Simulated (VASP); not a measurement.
## AcSe: single point with PBEsol

AcSe:

```xyz
4
Lattice="4.6018 0.0000 0.0000 0.0000 4.6018 0.0000 0.0000 0.0000 7.8351" Properties=species:S:1:pos:R:3 pbc="T T T"
Ac    0.0000    2.3009    0.0000
Ac    2.3009    0.0000    3.9175
Se    0.0000    0.0000    1.9588
Se    0.0000    0.0000    5.8763
```

| Item | Value |
| --- | --- |
| Program | VASP 6.6.1 |
| Task | single point |
| Functional | PBEsol |
| Potentials or basis | VASP PAW PBE potentials, release 64 (Ac, Se) |
| Cutoff | 520 eV |
| k mesh | 8 × 8 × 4 |
| Occupations | gaussian, width 0.05 eV |
| Spin | no spin polarisation |
| Dipole correction | no |
| Further INCAR settings | ALGO = Normal; EDIFF = 1e-07; NBANDS = 25 |

The pressure is 0.0 GPa and the band gap on the k mesh is zero (bands 17 and 18 overlap by 1.39 eV).

Stress tensor (GPa, compression positive):
```
-0.01  0.00  0.00
 0.00 -0.01  0.00
 0.00  0.00  0.13
```

Levels at points of the mesh, in eV from the Fermi level:
| k point | band 15 | band 16 | band 17 | band 18 | band 19 | band 20 |
| --- | --- | --- | --- | --- | --- | --- |
| (0.00, 0.00, 0.00) | -2.79 | -2.50 | -1.88 | -0.63 | 0.27 | 1.59 |
| (0.50, 0.00, 0.00) | -3.03 | -3.01 | -0.49 | 0.77 | 1.41 | 1.48 |
| (0.50, 0.50, 0.00) | -2.97 | -2.97 | -0.70 | 0.64 | 0.64 | 1.15 |
| (0.00, 0.00, 0.50) | -2.85 | -2.85 | -1.22 | -1.22 | 0.80 | 0.80 |
| (0.50, 0.00, 0.50) | -2.92 | -2.63 | -0.50 | 1.05 | 1.13 | 1.68 |
| (0.50, 0.50, 0.50) | -3.30 | -3.30 | -0.03 | -0.03 | 1.25 | 1.25 |

Wall time 2.1 min on 1 thread of Intel(R) Xeon(R) Platinum 8488C (Sapphire Rapids), with other jobs on the host, peak memory 0.38 GiB.

Caveat: the PAW data sets were made with another functional, which shifts forces and pressure a little; spin-orbit coupling is left out, which moves the levels of the heavy elements.
